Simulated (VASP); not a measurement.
Pt3Rh:

```
CELL_PARAMETERS angstrom
3.90987 0.00000 0.00000
0.00000 3.90987 0.00000
0.00000 0.00000 3.90987
ATOMIC_POSITIONS crystal
Rh 0.50000 0.50000 0.50000
Pt 0.50000 0.00000 0.00000
Pt 0.00000 0.50000 0.00000
Pt 0.00000 0.00000 0.50000
```

Base run:

```yaml
Program: VASP 6.6.1
Functional: PBEsol
Potentials_or_basis: VASP PAW PBE potentials, release 64 (Rh_pv, Pt)
Cutoff: 500 eV
k_mesh: 7 × 7 × 7
Occupations: gaussian, width 0.15 eV
Spin: no spin polarisation
```

Its results: band gap on the k mesh zero (an odd number of electrons rules out a gap without spin polarisation); pressure -5.8 GPa.

**Question.** The run is repeated on the same cell with these changes: functional from PBEsol to LDA; potentials or basis from VASP PAW PBE potentials, release 64 (Rh_pv, Pt) to VASP PAW LDA potentials, release 64 (Rh_pv, Pt). What comes out?

**Answer.** Band gap on the k mesh zero (an odd number of electrons rules out a gap without spin polarisation); pressure -10.3 GPa.

Caveats: the cell stands under tension; spin-orbit coupling is left out, which moves the levels of the heavy elements; the PAW data sets were made with another functional, which shifts forces and pressure a little (at least some runs).

Wall time of the runs with 4 atoms in the input: LDA single point, 43 s; PBEsol single point, 44 s. They ran on one MPI rank of AMD EPYC 7R43 (Zen 3). Launch command: `mpirun -np 1 vasp_std > vasp.out`. Each time covers all that its run computed. The hosts were shared with other jobs.
